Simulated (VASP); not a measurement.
Here is a VASP 6.6.1 calculation.

File INCAR:

```
PREC = Accurate
ENCUT = 500
EDIFF = 1E-6
ISMEAR = -1
SIGMA = 0.1
LREAL = F
LASPH = T
NELM = 200
ALGO = Normal
ISIF = 2
LWAVE = F
LCHARG = F
ISPIN = 2
MAGMOM = 1 0
LORBIT = 11
LMAXMIX = 6
GGA = PS
NBANDS = 20
GGA_COMPAT = F
```

The input KPOINTS:

```
regular mesh
0
Gamma
  9 9 9
```

The input POSCAR:

```
CeTe
1.0
    0.0000000000      3.1730000000      3.1730000000
    3.1730000000      0.0000000000      3.1730000000
    3.1730000000      3.1730000000      0.0000000000
Ce Te
1 1
Direct
    0.0000000000      0.0000000000      0.0000000000
    0.5000000000      0.5000000000      0.5000000000
```

Potentials or basis: VASP PAW PBE potentials, release 64 (Ce, Te).

The run is started by

```sh
$ cat potpaw_PBE.64/Ce/POTCAR potpaw_PBE.64/Te/POTCAR > POTCAR
$ mpirun -np 1 vasp_std > vasp.out
```

Task: Estimate the pressure.

Result: -2.3 GPa.

Task: Estimate the net moment.

Result: 1.06 μB per cell.

Caveat: the magnetic or orbital state may not be the lowest; the PAW data sets were made with another functional, which shifts forces and pressure a little. The state reached can hang on the start; a lower one may exist.

Time and hardware: the PBEsol single point behind this (2 atoms in its input) took 2 min of wall time on one MPI rank of Intel Xeon 8481C. The host was shared, so the time is rough.
